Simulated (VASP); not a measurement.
Wanted: the native input for a VASP 6.6.1 run.

| Property | Result |
| --- | --- |
| Task | single point |
| Functional | PBE |
| Potentials or basis | VASP PAW PBE potentials, release 64 (Li_sv, Ti_sv) |
| Cutoff | 520 eV |
| k mesh | 12 × 12 × 12 |
| Occupations | gaussian, width 0.1 eV |
| Spin | no spin polarisation |
| Dipole correction | no |
| Further INCAR settings | ALGO = Normal; EDIFF = 1e-07; NBANDS = 18 |

The structure of Li3Ti lies in POSCAR:

```
Li3Ti
1.0
    4.1665836062      0.0000000000      0.0000000000
    0.0000000000      4.1665836062      0.0000000000
    0.0000000000      0.0000000000      4.1665836062
Li Ti
3 1
Direct
    0.0000000000      0.5000000000      0.5000000000
    0.5000000000      0.0000000000      0.5000000000
    0.5000000000      0.5000000000      0.0000000000
    0.0000000000      0.0000000000      0.0000000000
```

One way to write it, as run:

INCAR

```
SYSTEM = Li3Ti
PREC     = Accurate       ! precision mode
ENCUT    = 520            ! plane-wave cutoff, eV
EDIFF    = 1E-7           ! SCF threshold, eV
ISMEAR   = 0              ! smearing method
SIGMA    = 0.1            ! smearing width, eV
LREAL    = .False.        ! projectors in reciprocal space
LASPH    = .True.         ! aspherical terms in the spheres
NELM     = 100            ! most SCF steps
ALGO     = Normal         ! electronic algorithm
ISIF     = 2              ! what is computed and relaxed
LWAVE    = .False.        ! write WAVECAR
LCHARG   = .False.        ! write CHGCAR
GGA      = PE             ! functional
NBANDS   = 18             ! bands
```

KPOINTS

```
regular mesh
0
Gamma
  12 12 12
  0 0 0
```

Potentials or basis: VASP PAW PBE potentials, release 64 (Li_sv, Ti_sv).

Command:

```bash
$ cat potpaw_PBE.64/Li_sv/POTCAR potpaw_PBE.64/Ti_sv/POTCAR > POTCAR
$ mpirun -np 1 vasp_std > vasp.out
```

Results of the run:

- Band gap on the k mesh: zero (an odd number of electrons rules out a gap without spin polarisation)

Run time: 110 s on 1 thread of AMD EPYC (Zen 3) (shared host), peak memory 0.21 GiB.
